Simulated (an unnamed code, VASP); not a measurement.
**One calculation of HfO2, two programs**

```xyz
6
Lattice="3.6043 0.0000 0.0000 0.0000 3.6043 0.0000 0.0000 0.0000 5.2640" Properties=species:S:1:pos:R:3 pbc="T T T"
Hf    1.8022    1.5772    2.1820
Hf    0.0000    0.0000    0.0000
O     0.0000    1.8022    3.6493
O     1.8022    0.0000    4.2467
O     1.8022    0.0000    1.6147
O     0.0000    1.8022    1.0173
```

Alike in both runs: task single point; functional PBE; k mesh 6 × 6 × 4; occupations gaussian, width 0.05 eV; no spin polarisation.

|  | VASP | unnamed code |
| --- | --- | --- |
| version | VASP 6.6.1 | unnamed code |
| potentials or method | VASP PAW PBE potentials, release 64 (Hf_pv, O) | scalar-relativistic, plane waves, PAW |
| plane-wave cutoff (eV) | 520 | 420 |
| valence electrons in the cell | 44 | 76 |

|  | VASP | unnamed code | unnamed code less VASP |
| --- | --- | --- | --- |
| gap on the k mesh at the Fermi level (eV) | 2.71 | 2.74 | +0.029 |
| least direct gap on the mesh (eV) | 2.80 | 2.83 | +0.027 |
| pressure (GPa) | 15.5 | 18.1 | +2.60 |
| traceless stress, the component that is largest in VASP (GPa) | 37.75 | 37.49 | -0.255 |
| rms of the force components (eV/Å) | 4.690 | 4.644 | -0.0464 |

Atom by atom the forces differ by 0.071 eV/Å (rms over components). The functional is the same, so the differences come from potentials, cutoffs and numerics. VASP's potentials hold 44 valence electrons a cell and the unnamed code's 76, so a difference there can come from the potentials and not from the codes.

Spin-orbit coupling is off throughout.

Time and hardware:

- unnamed code: 5.2 s of wall time on 2 threads of an Intel Xeon Platinum 8488C (Sapphire Rapids), started by `dft run input.yaml --threads 2 --pin off --max-ram 5120MiB --backend cpu --events-out ev --progress --plain --runs-dir out`.

Each time is that of a single run on a shared host, so it is rough. A run may also have computed things that aren't shown. The unnamed code was a development build.
